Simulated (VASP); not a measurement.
Crystal: NaHfO.

```xyz
6
Lattice="4.0986 0.0000 0.0000 -2.0493 3.5495 0.0000 0.0000 0.0000 6.8200" Properties=species:S:1:pos:R:3 pbc="T T T"
Na    0.0000    0.0000    3.4100
Na    0.0000    0.0000    0.0000
Hf    0.0000    2.3663    1.7050
Hf    2.0493    1.1832    5.1150
O     0.0000    2.3663    5.1150
O     2.0493    1.1832    1.7050
```

The cell was generated, and may not be a known phase.

- Program: VASP 6.6.1
- Task: relaxation of cell and atoms
- Functional: PBE
- Potentials or basis: VASP PAW PBE potentials, release 64 (Na_pv, Hf_pv, O)
- Cutoff: 600 eV
- k mesh: 12 × 12 × 6
- Occupations: gaussian, width 0.1 eV
- Spin: no spin polarisation

At the start: pressure -1.7 GPa; volume 16.54 Å³/atom.

Q: How do energy, volume and symmetry change on relaxing?

A: Over 19 steps the energy falls by 974.2 meV/atom and the volume is 19.05 Å³/atom (+15.2 %); space group P6_3/mmc (No. 194, to 0.1 Å) before and after.

Step by step:
| step | energy change (eV) | largest force (eV/Å) | pressure (GPa) | volume (Å³) |
| --- | --- | --- | --- | --- |
| 1 | 0.0000 | 0.0000 | -1.73 | 99.22 |
| 2 | -1.5119 | 0.0000 | 3.26 | 96.17 |
| 3 | -1.7872 | 0.0000 | 54.03 | 82.11 |
| 4 | -3.2101 | 0.0000 | 17.18 | 90.26 |
| 5 | -2.8984 | 0.0000 | 37.88 | 85.04 |
| 6 | -3.2731 | 0.0000 | 27.55 | 87.34 |
| 7 | -3.6371 | 0.0000 | 27.36 | 88.77 |
| 8 | -4.2830 | 0.0000 | 27.74 | 92.66 |
| 9 | -3.3051 | 0.0000 | 31.58 | 98.88 |
| 10 | -4.3390 | 0.0000 | 28.34 | 94.42 |
| 11 | -5.0991 | 0.0000 | 18.35 | 100.04 |
| 12 | -5.8102 | 0.0000 | 2.19 | 112.96 |
| 13 | -5.8200 | 0.0000 | 0.60 | 114.65 |
| 14 | -5.8199 | 0.0000 | 0.20 | 115.08 |
| 15 | -5.8286 | 0.0000 | 0.19 | 114.91 |
| 16 | -5.8435 | 0.0000 | 0.19 | 114.39 |
| 17 | -5.8449 | 0.0000 | 0.18 | 114.18 |
| 18 | -5.8449 | 0.0000 | 0.18 | 114.16 |
| 19 | -5.8450 | 0.0000 | 0.02 | 114.29 |

Final structure:
```
CELL_PARAMETERS angstrom
3.55620 0.00000 0.00000
-1.77810 3.07976 0.00000
0.00000 0.00000 10.43495
ATOMIC_POSITIONS crystal
Na 0.00000 0.00000 0.50000
Na 0.00000 0.00000 0.00000
Hf 0.33333 0.66667 0.25000
Hf 0.66667 0.33333 0.75000
O 0.33333 0.66667 0.75000
O 0.66667 0.33333 0.25000
```

Caveat: the volume moved by over 15 % at a fixed basis, so the end points are rough.

The PBE cell relaxation behind this (6 atoms in its input) took 44 min (wall time) on one MPI rank of Intel Xeon Platinum 8488C (Sapphire Rapids). Launch command: `mpirun -np 1 vasp_std > vasp.out`. The host was shared with other jobs.
